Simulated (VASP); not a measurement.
# W (Fm-3m) in VASP: elastic constants with LDA

Aim: the elastic constants of W with LDA.

Everything below comes from runs of VASP 6.6.1. Logs are shortened: lines on timing, memory, paths and dates and some standing lists are left out, and cuts for length are marked.

**1. The cell of the first run**

The structure is cubic, space group Fm-3m (No. 225). Conventional cell: a = 3.962 Å, b = 3.962 Å, c = 3.962 Å, α = 90.00°, β = 90.00°, γ = 90.00°. Within 3.7 Å of W (site symmetry m-3m) lie 12 W at 2.80 Å.

This isn't the form of W at room conditions, which is bcc.

**2. Elastic constants, LDA**

Input file INCAR:

```
SYSTEM = W
  ALGO = Fast
  EDIFF = 1E-8
  ENCUT = 600
  GGA = CA
  IBRION = 6
  ISIF = 3
  ISMEAR = -1
  LASPH = .True.
  LCHARG = .False.
  LREAL = .False.
  LWAVE = .False.
  NELM = 100
  NFREE = 2
  NSW = 1
  POTIM = 0.015
  PREC = Accurate
  SIGMA = 0.15
```

Input file KPOINTS:

```
k-points
0
Gamma
  20 20 20
  0 0 0
```

Input file POSCAR:

```
W
1.0
    0.0000000000      1.9808619931      1.9808619931
    1.9808619931      0.0000000000      1.9808619931
    1.9808619931      1.9808619931      0.0000000000
W
1
Direct
    0.0000000000      0.0000000000      0.0000000000
```

Potentials or basis: VASP PAW LDA potentials, release 64 (W_sv).

Run with:

```console
> cat potpaw_LDA.64/W_sv/POTCAR > POTCAR
> mpirun -np 1 vasp_std > vasp.out
```

OUTCAR:

```text
SYSTEM = W
   EDIFF = 1E-8
   ENCUT = 600
   GGA = CA
   IBRION = 6
   ISIF = 3
   ISMEAR = -1
   LASPH = .True.
   LREAL = .False.
   NELM = 100
   NFREE = 2
   NSW = 1
   POTIM = 0.015
   PREC = Accurate

 ion  position               nearest neighbor table
   1  0.000  0.000  0.000-

  LATTYP: Found a face centered cubic cell.
 ALAT       =     3.9617239862

  Lattice vectors:

 A1 = (   0.0000000000,   1.9808619931,   1.9808619931)
 A2 = (   1.9808619931,   0.0000000000,   1.9808619931)
 A3 = (   1.9808619931,   1.9808619931,   0.0000000000)

Analysis of symmetry for initial positions (statically):
=====================================================================
 Subroutine PRICEL returns:
 Original cell was already a primitive cell.

 Routine SETGRP: Setting up the symmetry group for a
 face centered cubic supercell.

 Subroutine GETGRP returns: Found 48 space group operations
 (whereof 48 operations were pure point group operations)
 out of a pool of 48 trial point group operations.

The static configuration has the point symmetry O_h .

Analysis of symmetry for dynamics (positions and initial velocities):
=====================================================================
 Subroutine PRICEL returns:
 Original cell was already a primitive cell.

 Routine SETGRP: Setting up the symmetry group for a
 face centered cubic supercell.

 Subroutine GETGRP returns: Found 48 space group operations
 (whereof 48 operations were pure point group operations)
 out of a pool of 48 trial point group operations.

The dynamic configuration has the point symmetry O_h .

 Subroutine INISYM returns: Found 48 space group operations
 (whereof 48 operations are pure point group operations),
 and found     1 'primitive' translations

----------------------------------------------------------------------------------------

                                     Primitive cell

  volume of cell :      15.5451

  direct lattice vectors                    reciprocal lattice vectors
     0.000000000  1.980861993  1.980861993    -0.252415363  0.252415363  0.252415363
     1.980861993  0.000000000  1.980861993     0.252415363 -0.252415363  0.252415363
     1.980861993  1.980861993  0.000000000     0.252415363  0.252415363 -0.252415363

  length of vectors
     2.801361896  2.801361896  2.801361896     0.437196234  0.437196234  0.437196234

  position of ions in fractional coordinates (direct lattice)
     0.000000000  0.000000000  0.000000000

  ion indices of the primitive-cell ions
   primitive index   ion index
                 1           1

----------------------------------------------------------------------------------------

 KPOINTS: k-points

Automatic generation of k-mesh.
 Grid dimensions read from file:
 generate k-points for:   20   20   20

 Generating k-lattice:

  Cartesian coordinates                     Fractional coordinates (reciprocal lattice)
    -0.012620768  0.012620768  0.012620768     0.050000000  0.000000000  0.000000000
     0.012620768 -0.012620768  0.012620768     0.000000000  0.050000000  0.000000000
[... 98 lines left out ...]

 number of electron      13.9999998 magnetization

 Free energy of the ion-electron system (eV)
  ---------------------------------------------------
  ext. energy  EPLUGINS =         0.00000000
  ---------------------------------------------------
  free energy    TOTEN  =       -13.65083870 eV

  energy without entropy =      -13.56818837  energy(sigma->0) =      -13.60951353

------------------------ aborting loop because EDIFF is reached ----------------------------------------

  FORCE on cell =-STRESS in cart. coord.  units (eV):
  Direction    XX          YY          ZZ          XY          YZ          ZX
  --------------------------------------------------------------------------------------
  -------------------------------------------------------------------------------------
  Total        0.4817084      0.4817084      0.4817084     -0.0000000      0.0000000      0.0000000
  in kB       49.6480428     49.6480428     49.6480428     -0.0000000      0.0000000      0.0000000
  external PRESSURE =      49.6480428 kB  Pullay stress =       0.0000000 kB
[... 86 lines left out ...]
  FREE ENERGIE OF THE ION-ELECTRON SYSTEM (eV)
  ---------------------------------------------------
  free  energy   TOTEN  =       -13.6420431683 eV

  energy  without entropy=      -13.5616103737  energy(sigma->0) =      -13.60182677

[... ionic steps 4 to 12 ...]

--------------------------------------- Ionic step       13  -------------------------------------------

 number of electron      13.9999999 magnetization

------------------------ aborting loop because EDIFF is reached ----------------------------------------
[... 65 lines left out ...]
--------------------------------------- Ionic step       15  -------------------------------------------

 number of electron      13.9999999 magnetization

 Free energy of the ion-electron system (eV)
  ---------------------------------------------------
  ext. energy  EPLUGINS =         0.00000000
  ---------------------------------------------------
  free energy    TOTEN  =       -13.65083907 eV

  energy without entropy =      -13.56818880  energy(sigma->0) =      -13.60951394

 E-fermi :  11.1428     XC(G=0): -13.9271

 val. band max:       11.1343719954   @ k =   0.2000   0.1000   0.0000
 cond. band min:      11.1453688034   @ k =  -0.2500   0.1000   0.0000
 fundamental gap:      0.0109968080
 Fermi energy:        11.1428034670

 k-point     1 :       0.0000    0.0000    0.0000
  band No.  band energies     occupation
      1     -62.0003      2.00000
      2     -25.7995      2.00000
      3     -25.7995      2.00000
      4     -25.7995      2.00000
      5       1.9449      2.00000
      6      10.4678      1.97803
      7      10.4678      1.97803
      8      10.4678      1.97803
      9      13.8093      0.00000
     10      13.8093      0.00000
     11      24.0556      0.00000
[... 309 lines left out ...]
 k-point    24 :      -0.3500    0.0500    0.0000
  band No.  band energies     occupation
      1     -61.8818      2.00000
      2     -26.9748      2.00000
      3     -25.9941      2.00000
      4     -25.9463      2.00000
      5       5.2648      2.00000
      6      10.3453      1.99023
      7      10.4740      1.97711
      8      10.5439      1.96378
      9      14.9888      0.00000
     10      15.9531      0.00000
     11      23.0456      0.00000

 [... further k-points ...]

------------------------ aborting loop because EDIFF is reached ----------------------------------------

  FORCE on cell =-STRESS in cart. coord.  units (eV):
  Direction    XX          YY          ZZ          XY          YZ          ZX
  --------------------------------------------------------------------------------------
  -------------------------------------------------------------------------------------
  Total        0.4813579      0.4813579      0.4813579     -0.0000000      0.0000000      0.0000000
  in kB       49.6119168     49.6119168     49.6119168     -0.0000000      0.0000000      0.0000000
  external PRESSURE =      49.6119168 kB  Pullay stress =       0.0000000 kB
[... 16 lines left out ...]
  FREE ENERGIE OF THE ION-ELECTRON SYSTEM (eV)
  ---------------------------------------------------
  free  energy   TOTEN  =       -13.6508390748 eV

  energy  without entropy=      -13.5681887959  energy(sigma->0) =      -13.60951394

 INTERNAL STRAIN TENSORS FROM STRAINED CELLS
 ============================================

 INTERNAL STRAIN TENSOR FOR ION    1 for displacements in x,y,z  (eV/Angst):
          X           Y           Z          XY          YZ          ZX
  --------------------------------------------------------------------------------
  x     0.00000     0.00000    -0.00000    -0.00000     0.00000    -0.00000
  y    -0.00000     0.00000     0.00000    -0.00000     0.00000     0.00000
  z     0.00000    -0.00000    -0.00000     0.00000    -0.00000    -0.00000

 INTERNAL STRAIN TENSORS FROM DISPLACED ATOMS
 ============================================

 INTERNAL STRAIN TENSOR FOR ION    1 for displacements in x,y,z  (eV/Angst):
          X           Y           Z          XY          YZ          ZX
  --------------------------------------------------------------------------------
  x     0.00000     0.00000     0.00000     0.00000     0.00000     0.00000
  y     0.00000     0.00000     0.00000     0.00000     0.00000     0.00000
  z     0.00000     0.00000     0.00000     0.00000     0.00000     0.00000

 Eigenvectors and eigenvalues of the dynamical matrix
 ----------------------------------------------------

   1 f/i=    0.000000 THz     0.000000 2PiTHz    0.000000 cm-1     0.000000 meV
             X         Y         Z           dx          dy          dz
      0.000000  0.000000  0.000000     0.707107   -0.707107    0.000000

   2 f/i=    0.000000 THz     0.000000 2PiTHz    0.000000 cm-1     0.000000 meV
             X         Y         Z           dx          dy          dz
      0.000000  0.000000  0.000000    -0.707107   -0.707107    0.000000

   3 f/i=    0.000000 THz     0.000000 2PiTHz    0.000000 cm-1     0.000000 meV
             X         Y         Z           dx          dy          dz
      0.000000  0.000000  0.000000     0.000000    0.000000    1.000000

--------------------------------------------------------------------------------------------------------

 ELASTIC MODULI CONTR FROM IONIC RELAXATION (kBar)
 Direction    XX          YY          ZZ          XY          YZ          ZX
 --------------------------------------------------------------------------------
 XX           0.0000      0.0000      0.0000      0.0000      0.0000      0.0000
 YY           0.0000      0.0000      0.0000      0.0000      0.0000      0.0000
 ZZ           0.0000      0.0000      0.0000      0.0000      0.0000      0.0000
 XY           0.0000      0.0000      0.0000      0.0000      0.0000      0.0000
 YZ           0.0000      0.0000      0.0000      0.0000      0.0000      0.0000
 ZX           0.0000      0.0000      0.0000      0.0000      0.0000      0.0000
 --------------------------------------------------------------------------------

 TOTAL ELASTIC MODULI (kBar)
 Direction    XX          YY          ZZ          XY          YZ          ZX
 --------------------------------------------------------------------------------
 XX        1422.5963   4163.8021   4163.8021      0.0000     -0.0000     -0.0000
 YY        4163.8021   1422.5963   4163.8021     -0.0000      0.0000     -0.0000
 ZZ        4163.8021   4163.8021   1422.5963     -0.0000     -0.0000      0.0000
 XY           0.0000     -0.0000     -0.0000   -652.4794      0.0000      0.0000
 YZ          -0.0000      0.0000     -0.0000      0.0000   -652.4794      0.0000
 ZX          -0.0000     -0.0000      0.0000      0.0000      0.0000   -652.4794
 --------------------------------------------------------------------------------
```

Wall time 32 min (1 thread of Intel Xeon Platinum 8259CL at 2.50GHz (Skylake/Cascade Lake), shared host); peak memory 0.85 GiB.

Results:

```yaml
Elastic_constants_C11_C12_C44: 147, 421, -65 GPa
Voigt_bulk_modulus: 330 GPa
```

Elastic tensor in Voigt notation (GPa, in the Cartesian axes of the cell as first typed):
```
147 421 421   0   0   0
421 147 421   0   0   0
421 421 147   0   0   0
  0   0   0 -65   0   0
  0   0   0   0 -65   0
  0   0   0   0   0 -65
```

Clamped-ion elastic tensor (GPa):
```
147 421 421   0   0   0
421 147 421   0   0   0
421 421 147   0   0   0
  0   0   0 -65   0   0
  0   0   0   0 -65   0
  0   0   0   0   0 -65
```

Note on the elastic constants: the cell is under a pressure of 5.0 GPa, the mean of the first three numbers on the first "in kB" line of OUTCAR. VASP's IBRION = 6 tables leave the pressure out of the nine constants of the upper-left block (C11, C12, …, C33). This is a convention, and it matters only for a stressed cell: the moduli and the test of stability need the slopes of stress against strain, which include it. So 5.0 GPa was added to those nine, and the others, such as C44, are unchanged. That makes C11 147 GPa in place of 142, and the Voigt bulk modulus 330 GPa in place of 325. The table in the OUTCAR excerpt is as VASP printed it.

Caveat: the cell is under stress, which shifts elastic constants; the elastic tensor has a negative eigenvalue, so either the cell is unstable as it stands or the mesh is too thin; spin-orbit coupling is left out, which moves the levels of the heavy elements.
